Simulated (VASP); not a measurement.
# Cu (I4mm) in VASP: single point with PBE

Aim: the single point of Cu with PBE.

All numbers are computed with VASP 6.6.1; they aren't measurements. Logs are shortened: lines on timing, memory, paths and dates and some standing lists are left out, and cuts for length are marked.

### 1 The cell of the first run

The structure is tetragonal, space group I4mm (No. 107). The conventional cell has a = 5.112 Å, b = 5.112 Å, c = 7.230 Å, α = 90.00°, β = 90.00°, γ = 90.00°. Cu (site symmetry 4mm) has 12 Cu at 2.47 to 2.64 Å within 3.3 Å. Within 3.3 Å of Cu (site symmetry m) lie 12 Cu at 2.47 to 2.64 Å. Within 3.4 Å of Cu (site symmetry 2mm) lie 12 Cu at 2.56 Å. Within 3.8 Å of Cu (site symmetry 4mm) lie 18 Cu at 2.56 to 3.74 Å.

### 2 Single point, PBE (atom 1 (Cu) moved -0.120 Å towards its neighbour atom 8 (Cu) at 3.615 Å)

INCAR reads:

```
SYSTEM = Cu
ALGO     = Fast           ! electronic algorithm
EDIFF    = 1E-7           ! SCF threshold, eV
ENCUT    = 520            ! plane-wave cutoff, eV
GGA      = PE             ! functional
ISIF     = 2              ! what is computed and relaxed
ISMEAR   = 0              ! smearing method
LASPH    = .TRUE.         ! aspherical terms in the spheres
LCHARG   = .FALSE.        ! write CHGCAR
LREAL    = .FALSE.        ! projectors in reciprocal space
LWAVE    = .FALSE.        ! write WAVECAR
NBANDS   = 54             ! bands
NELM     = 80             ! most SCF steps
PREC     = Accurate       ! precision mode
SIGMA    = 0.15           ! smearing width, eV
```

KPOINTS reads:

```
k-points
0
G
  12 12 12
  0 0 0
```

POSCAR reads:

```
Cu
1.0
   -3.6150000000      3.6150000000      0.0000000000
   -3.6150000000      0.0000000000      3.6150000000
    0.0000000000      3.6150000000      3.6150000000
Cu
8
Direct
    0.0165975104      0.0165975104     -0.0165975104
    0.5000000000      0.0000000000      0.0000000000
    0.0000000000      0.5000000000      0.0000000000
    0.0000000000      0.0000000000      0.5000000000
    0.5000000000      0.5000000000      0.0000000000
    0.5000000000      0.0000000000      0.5000000000
    0.0000000000      0.5000000000      0.5000000000
    0.5000000000      0.5000000000      0.5000000000
```

Potentials or basis: VASP PAW PBE potentials, release 64 (Cu).

The run is started by

```
cat potpaw_PBE.64/Cu/POTCAR > POTCAR
mpirun -np 1 vasp_std > vasp.out
```

OUTCAR:

```text
SYSTEM = Cu
   EDIFF = 1E-7
   ENCUT = 520
   GGA = PE
   ISIF = 2
   ISMEAR = 0
   LASPH = .TRUE.
   LREAL = .FALSE.
   NELM = 80
   PREC = Accurate

 ion  position               nearest neighbor table
   1  0.017  0.017  0.983-   2 2.47   3 2.47   6 2.47   7 2.47   4 2.56   4 2.56   5 2.56   5 2.56
                             7 2.64   6 2.64   2 2.64   3 2.64
   2  0.500  0.000  0.000-   1 2.47   5 2.56   6 2.56   4 2.56   6 2.56   8 2.56   3 2.56   5 2.56
                             8 2.56   3 2.56   4 2.56   1 2.64
   3  0.000  0.500  0.000-   1 2.47   5 2.56   7 2.56   4 2.56   7 2.56   8 2.56   2 2.56   4 2.56
                             2 2.56   5 2.56   8 2.56   1 2.64
   4  0.000  0.000  0.500-   6 2.56   7 2.56   2 2.56   3 2.56   3 2.56   7 2.56   8 2.56   2 2.56
                             6 2.56   8 2.56   1 2.56   1 2.56
   5  0.500  0.500  0.000-   2 2.56   3 2.56   8 2.56   6 2.56   7 2.56   8 2.56   2 2.56   6 2.56
                             3 2.56   7 2.56   1 2.56   1 2.56
   6  0.500  0.000  0.500-   1 2.47   2 2.56   4 2.56   8 2.56   2 2.56   5 2.56   5 2.56   7 2.56
                             8 2.56   4 2.56   7 2.56   1 2.64
   7  0.000  0.500  0.500-   1 2.47   3 2.56   4 2.56   8 2.56   3 2.56   5 2.56   4 2.56   6 2.56
                             5 2.56   6 2.56   8 2.56   1 2.64
   8  0.500  0.500  0.500-   5 2.56   6 2.56   7 2.56   2 2.56   3 2.56   5 2.56   2 2.56   4 2.56
                             6 2.56   3 2.56   4 2.56   7 2.56

  LATTYP: Found a face centered cubic cell.
 ALAT       =     7.2300000000

  Lattice vectors:

 A1 = (  -3.6150000000,   3.6150000000,   0.0000000000)
 A2 = (  -3.6150000000,   0.0000000000,   3.6150000000)
 A3 = (   0.0000000000,   3.6150000000,   3.6150000000)

Analysis of symmetry for initial positions (statically):
=====================================================================
 Subroutine PRICEL returns:
 Original cell was already a primitive cell.

 Routine SETGRP: Setting up the symmetry group for a
 face centered cubic supercell.

 Subroutine GETGRP returns: Found  8 space group operations
 (whereof  8 operations were pure point group operations)
 out of a pool of 48 trial point group operations.

The static configuration has the point symmetry C_4v.

Analysis of symmetry for dynamics (positions and initial velocities):
=====================================================================
 Subroutine PRICEL returns:
 Original cell was already a primitive cell.

 Routine SETGRP: Setting up the symmetry group for a
 face centered cubic supercell.

 Subroutine GETGRP returns: Found  8 space group operations
 (whereof  8 operations were pure point group operations)
 out of a pool of 48 trial point group operations.

The dynamic configuration has the point symmetry C_4v.

 Subroutine INISYM returns: Found  8 space group operations
 (whereof  8 operations are pure point group operations),
 and found     1 'primitive' translations

----------------------------------------------------------------------------------------

                                     Primitive cell

  volume of cell :      94.4833

  direct lattice vectors                    reciprocal lattice vectors
    -3.615000000  3.615000000  0.000000000    -0.138312586  0.138312586 -0.138312586
    -3.615000000  0.000000000  3.615000000    -0.138312586 -0.138312586  0.138312586
     0.000000000  3.615000000  3.615000000     0.138312586  0.138312586  0.138312586

  length of vectors
     5.112382028  5.112382028  5.112382028     0.239564427  0.239564427  0.239564427

  position of ions in fractional coordinates (direct lattice)
     0.016597510  0.016597510  0.983402490
     0.500000000  0.000000000  0.000000000
     0.000000000  0.500000000  0.000000000
     0.000000000  0.000000000  0.500000000
     0.500000000  0.500000000  0.000000000
     0.500000000  0.000000000  0.500000000
     0.000000000  0.500000000  0.500000000
     0.500000000  0.500000000  0.500000000

  ion indices of the primitive-cell ions
   primitive index   ion index
                 1           1
                 2           2
                 3           3
                 4           4
                 5           5
                 6           6
                 7           7
                 8           8

----------------------------------------------------------------------------------------

 KPOINTS: k-points

Automatic generation of k-mesh.
 Grid dimensions read from file:
 generate k-points for:   12   12   12

 Generating k-lattice:

  Cartesian coordinates                     Fractional coordinates (reciprocal lattice)
    -0.011526049  0.011526049 -0.011526049     0.083333333  0.000000000  0.000000000
    -0.011526049 -0.011526049  0.011526049     0.000000000  0.083333333  0.000000000
     0.011526049  0.011526049  0.011526049     0.000000000  0.000000000  0.083333333

  Length of vectors
     0.019963702  0.019963702  0.019963702

  Shift w.r.t. Gamma in fractional coordinates (k-lattice)
     0.000000000  0.000000000  0.000000000

 Subroutine IBZKPT returns following result:
 ===========================================

 Found    163 irreducible k-points:

 Following reciprocal coordinates:
            Coordinates               Weight
  0.000000  0.000000  0.000000      1.000000
  0.083333  0.000000  0.000000      8.000000
  0.166667  0.000000  0.000000      8.000000
  0.250000  0.000000  0.000000      8.000000
  0.333333  0.000000  0.000000      8.000000
  0.416667  0.000000  0.000000      8.000000
[... 16 lines left out ...]
  0.000000 -0.333333  0.083333     16.000000
 -0.250000  0.083333  0.000000      8.000000
 [... further k-points ...]
   k-points           NKPTS =    163   k-points in BZ     NKDIM =    163   number of bands    NBANDS=     54
   number of dos      NEDOS =    301   number of ions     NIONS =      8
   total plane-waves  NPLWV =  64000
   dimension x,y,z NGX =    40 NGY =   40 NGZ =   40
   dimension x,y,z NGXF=    80 NGYF=   80 NGZF=   80
   ions per type =               8
   NGX,Y,Z   is equivalent  to a cutoff of  13.01, 13.01, 13.01 a.u.
   NGXF,Y,Z  is equivalent  to a cutoff of  26.01, 26.01, 26.01 a.u.
 SYSTEM =  Cu
   PREC   = accura    normal or accurate (medium, high low for compatibility)
   ISTART =      0    job   : 0-new  1-cont  2-samecut
   ICHARG =      2    charge: 1-file 2-atom 10-const
   ISPIN  =      1    spin polarized calculation?
   LNONCOLLINEAR =      F non collinear calculations
   LSORBIT =      F    spin-orbit coupling
   LASPH  =      T    aspherical Exc in radial PAW
   ENCUT  =  520.0 eV  38.22 Ry    6.18 a.u.   9.51  9.51  9.51*2*pi/ulx,y,z
   NELM   =     80;   NELMIN=  2; NELMDL= -5     # of ELM steps
   EDIFF  = 0.1E-06   stopping-criterion for ELM
   LREAL  =      F    real-space projection
   EDIFFG = 0.1E-05   stopping-criterion for IOM
   NSW    =      0    number of steps for IOM
   IBRION =     -1    ionic relax: 0-MD 1-quasi-New 2-CG
   NFREE  =      0    steps in history (QN), initial steepest desc. (CG)
   ISIF   =      2    stress and relaxation
   ISYM   =      2    0-nonsym 1-usesym 2-fastsym
   POTIM  = 0.5000    time-step for ionic-motion
   TEBEG  =    0.0;   TEEND  =   0.0 temperature during run
   PSTRESS=    0.0 pullay stress
   NELECT =      88.0000    total number of electrons
   NUPDOWN=      -1.0000    fix difference up-down
   EMIN   =  10.00;   EMAX   =-10.00  energy-range for DOS
   EFERMI =   0.00;   METHOD = LEGACY
   ISMEAR =     0;   SIGMA  =   0.15  broadening in eV -4-tet -1-fermi 0-gaus
   EFERMI_NEDOS =   21; number of points for ismear=-14 and -15
   IALGO  =     68    algorithm
   IMIX   =      4    mixing-type and parameters
     AMIX     =   0.40;   BMIX     =  1.00
     AMIX_MAG =   1.60;   BMIX_MAG =  1.00
  volume/ion in A,a.u.               =      11.81        79.70
  Fermi-wavevector in a.u.,A,eV,Ry     =   1.598763  3.021224 34.777078  2.556043
  Thomas-Fermi vector in A             =   2.696162
   LORBIT       =      0    0 simple, 1 ext, 2 COOP (PROOUT), +10 PAW based schemes
   GGA     = PE    functional components
   LHFCALC =     F    Hartree Fock is set to
   AEXX    =    0.0000 exact exchange contribution
   IVDW    =     0    specifies the selected vdW correction
   LEPSILON=     F    determine dielectric tensor
   LRPA    =     F    only Hartree local field effects (RPA)
 non-spin polarized calculation
 RMM-DIIS sequential band-by-band and
 Gauss-broadening in eV      SIGMA  =   0.15
  energy-cutoff  :      520.00
  volume of cell :       94.48
 maximum number of plane-waves:      2637
 NGX is ok and might be reduce to    40

 number of electron      88.0000007 magnetization

 Free energy of the ion-electron system (eV)
  ---------------------------------------------------
  ext. energy  EPLUGINS =         0.00000000
  ---------------------------------------------------
  free energy    TOTEN  =       -29.78086649 eV

  energy without entropy =      -29.75932759  energy(sigma->0) =      -29.77009704

 E-fermi :   7.6011     XC(G=0): -12.7242

 val. band max:        7.5950639434   @ k =   0.3333   0.0833   0.0000
 cond. band min:       7.6017853856   @ k =   0.0000   0.3333   0.0833
 fundamental gap:      0.0067214422
 Fermi energy:         7.6010912678

 k-point     1 :       0.0000    0.0000    0.0000
  band No.  band energies     occupation
      1      -1.7666      2.00000
      2       2.5062      2.00000
      3       2.5066      2.00000
      4       2.5066      2.00000
      5       2.5105      2.00000
      6       2.6957      2.00000
[... 46 lines left out ...]
     53      14.6713      0.00000
     54      14.7014      0.00000

 k-point     2 :       0.0833    0.0000    0.0000
  band No.  band energies     occupation
      1      -1.7033      2.00000
      2       2.4705      2.00000
      3       2.5359      2.00000
      4       2.5371      2.00000
      5       2.5406      2.00000
      6       2.7158      2.00000
[... 46 lines left out ...]
     53      14.8750      0.00000
     54      14.9033      0.00000
[... 1195 lines left out ...]
     53      16.7487      0.00000
     54      16.8348      0.00000

 k-point    24 :      -0.2500    0.0833    0.0000
  band No.  band energies     occupation
      1      -1.0195      2.00000
      2       1.9699      2.00000
      3       2.6496      2.00000
      4       2.8786      2.00000
      5       2.8886      2.00000
      6       2.9008      2.00000
[... 46 lines left out ...]
     53      15.6665      0.00000
     54      16.3076      0.00000

 [... further k-points ...]
[... 5 lines left out ...]
  --------------------------------------------------------------------------------------
  -------------------------------------------------------------------------------------
  Total        1.5590339      1.5632153      1.5632153      0.0000000      0.0000000     -0.0000000
  in kB       26.4369436     26.5078492     26.5078492      0.0000000      0.0000000     -0.0000000
  external PRESSURE =      26.4842140 kB  Pullay stress =       0.0000000 kB

 VOLUME and BASIS-vectors are now :
 -----------------------------------------------------------------------------
  energy-cutoff  :      520.00
  volume of cell :       94.48
      direct lattice vectors                 reciprocal lattice vectors
    -3.615000000  3.615000000  0.000000000    -0.138312586  0.138312586 -0.138312586
    -3.615000000  0.000000000  3.615000000    -0.138312586 -0.138312586  0.138312586
     0.000000000  3.615000000  3.615000000     0.138312586  0.138312586  0.138312586

 POSITION                                       TOTAL-FORCE (eV/Angst)
 -----------------------------------------------------------------------------------
     -0.12000      3.61500      3.61500         0.845214      0.000000      0.000000
     -1.80750      1.80750      0.00000        -0.213038      0.235181      0.000000
     -1.80750      0.00000      1.80750        -0.213038      0.000000      0.235181
      0.00000      1.80750      1.80750         0.002205      0.000000     -0.000000
     -3.61500      1.80750      1.80750         0.002205      0.000000      0.000000
     -1.80750      3.61500      1.80750        -0.213038      0.000000     -0.235181
     -1.80750      1.80750      3.61500        -0.213038     -0.235181      0.000000
     -3.61500      3.61500      3.61500         0.002530      0.000000      0.000000
 -----------------------------------------------------------------------------------
    total drift:                                0.000278     -0.000003     -0.000003

  FREE ENERGIE OF THE ION-ELECTRON SYSTEM (eV)
  ---------------------------------------------------
  free  energy   TOTEN  =       -29.7808664885 eV

  energy  without entropy=      -29.7593275933  energy(sigma->0) =      -29.77009704
```

Wall time 8.3 min (1 thread of Intel Xeon 6975P-C (Granite Rapids), shared host); peak memory 0.65 GiB.

What came out:

```yaml
Free_energy: -29.7809 eV
Pressure: 2.6 GPa
Largest_force: 0.845 eV/Å
Band_gap_on_the_k_mesh: zero (bands 44 and 45 overlap by 1.89 eV)
```

Forces in eV/Å, atoms in the order of the input:
```
Cu   0.845  0.000  0.000
Cu  -0.213  0.235  0.000
Cu  -0.213  0.000  0.235
Cu   0.002  0.000  0.000
Cu   0.002  0.000  0.000
Cu  -0.213  0.000 -0.235
Cu  -0.213 -0.235  0.000
Cu   0.003  0.000  0.000
```

Levels at points of the mesh, in eV from the Fermi level:
```
           k point  band 41  band 42  band 43  band 44  band 45  band 46  band 47  band 48
(0.00, 0.00, 0.00)    -1.51    -1.02    -0.99    -0.99    -0.99     1.48     1.48     1.51
(0.50, 0.00, 0.00)    -1.61    -1.60     0.85     0.89     0.91     0.94     0.96     1.00
(0.50, 0.50, 0.00)    -1.51    -1.51    -0.33    -0.33    -0.33    -0.33     6.08     6.08
(0.00, 0.50, 0.50)    -1.51    -1.51    -0.38    -0.33    -0.32    -0.27     6.16     6.19
```

Caveat: the cell differs from its parent crystal (atom 1 (Cu) moved -0.120 Å towards its neighbour atom 8 (Cu) at 3.615 Å).
